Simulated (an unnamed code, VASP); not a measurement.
# Two plane-wave programs on In2AsN

```
CELL_PARAMETERS angstrom
3.92913 0.00000 0.00000
0.00000 3.92913 0.00000
0.00000 0.00000 5.52263
ATOMIC_POSITIONS crystal
N 0.00000 0.00000 0.00000
In 0.00000 0.50000 0.80027
In 0.50000 0.00000 0.19973
As 0.50000 0.50000 0.50000
```

Alike in both runs: task single point; functional r2SCAN; k mesh 6 × 6 × 6; occupations fermi-dirac, width 0.02 eV; no spin polarisation.

|  | VASP | unnamed code |
| --- | --- | --- |
| version | VASP 6.6.1 | unnamed code |
| potentials or method | VASP PAW PBE potentials, release 64 (N, In_d, As) | plane waves, PAW |
| plane-wave cutoff (eV) | 520 | 500 |
| valence electrons in the cell | 36 | 46 |

VASP gave:

```
pressure (GPa)                     : 0.1
rms of the force components (eV/Å) : 0.018
```

What did the unnamed code give for the same quantities?

Pressure (GPa): 0.0; rms of the force components (eV/Å): 0.002.

VASP's potentials were made for PBE, not for r2SCAN. VASP's potentials hold 36 valence electrons a cell and the unnamed code's 46, so a difference there can come from the potentials and not from the codes.
